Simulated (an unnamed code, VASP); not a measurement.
**One calculation of NaTaO2, two programs**

File INCAR:

```
SYSTEM = NaTaO2
PREC = Accurate ; ENCUT = 600
EDIFF = 1E-6 ; ISMEAR = 0
SIGMA = 0.1 ; LREAL = .False.
LASPH = .True. ; NELM = 150
ALGO = Normal ; ISIF = 3
LWAVE = .False. ; LCHARG = .False.
ISPIN = 2 ; MAGMOM = 0 1 0 0
LORBIT = 11 ; LMAXMIX = 4
GGA = PE ; IBRION = 2
NSW = 90 ; EDIFFG = -0.04
```

KPOINTS

```
Automatic mesh
0
Gamma
  6 6 6
  0 0 0
```

Contents of POSCAR:

```
NaTaO2
1.0
   -2.4278855400      2.4278855400      2.4500159700
    2.4278855400     -2.4278855400      2.4500159700
    2.4278855400      2.4278855400     -2.4500159700
Na Ta O
1 1 2
Direct
    0.0000000000      0.0000000000      0.0000000000
    0.5000000000      0.5000000000      0.0000000000
    0.5000000000      0.0000000000      0.5000000000
    0.0000000000      0.5000000000      0.5000000000
```

Input for the unnamed code:

```yaml
crystal:
  lattice:
    - [-2.42788554, 2.42788554, 2.45001597]
    - [2.42788554, -2.42788554, 2.45001597]
    - [2.42788554, 2.42788554, -2.45001597]
  atoms:
    - { symbol: Na, position: [0.0, 0.0, 0.0] }
    - { symbol: Ta, position: [0.5, 0.5, 0.0], spin: 1.0 }
    - { symbol: O, position: [0.5, 0.0, 0.5] }
    - { symbol: O, position: [0.0, 0.5, 0.5] }
basis:
  ecutwfc: 420
kpoints:
  mp_grid: { grid: [6, 6, 6] }
hamiltonian:
  xc: pbe
scf:
  occupations: { method: gaussian, width: 0.1 }
  lower_state_search: "off"
output:
  forces: true
  stress: true
  eigenvalues: true
  populations: true
magnetization:
  spin_polarized: true
relax:
  adjacent_minimum: "off"
  f_tol: 0.04
  max_steps: 70
  cell: { stress_tol: 0.4 }
```

Alike in both runs: task relaxation of cell and atoms; functional PBE; k mesh 6 × 6 × 6; occupations gaussian, width 0.1 eV; collinear spin.

```csv
,VASP,unnamed code
version,VASP 6.6.1,unnamed code
potentials or method,"VASP PAW PBE potentials, release 64 (Na_pv, Ta_pv, O)","scalar-relativistic, plane waves, PAW"
plane-wave cutoff (eV),600,420
valence electrons in the cell,30,34
```

|  | VASP | unnamed code | unnamed code less VASP |
| --- | --- | --- | --- |
| gap on the k mesh at the Fermi level, each at its own relaxed structure (eV) | none | none | - |
| net moment per atom (μB) | 0.05 | 0.04 | -0.007 |
| size of the moment on the site where the two differ most (μB) | 0.14 | 0.06 | -0.071 |
| relaxed volume (Å³/atom) | 14.41 | 16.18 | +1.770 |
| relaxed length of the cell vector where the two differ most in proportion (Å) | 4.464 | 4.790 | +0.3259 |

Site moments also hang on the region over which each program counts them. A gap of «none» marks a metal or a gap that the smearing closes. One of these differences is far larger than is usual between the two programs; its cause wasn't traced. VASP's potentials hold 30 valence electrons a cell and the unnamed code's 34, so a difference there can come from the potentials and not from the codes.

Neither program's run includes spin-orbit coupling.

Run times:

|  | unnamed code | VASP |
| --- | --- | --- |
| wall time | 123 s | not given |
| run on | 1 thread | 1 core |
| processor | AMD EPYC 7R43 (Zen 3) | Intel Xeon 6975P-C (Granite Rapids) |
| launch command | `dft run input.yaml --threads 1 --pin off --max-ram 2560MiB --backend cpu --events-out ev --progress --plain --runs-dir out` | `mpirun -np 1 vasp_std > vasp.out` |

Each run was timed once on a shared host, so it is rough. The unnamed code's time covers its whole relaxation, of 20 steps. The unnamed code was a development build. These times show the scale of the cost.
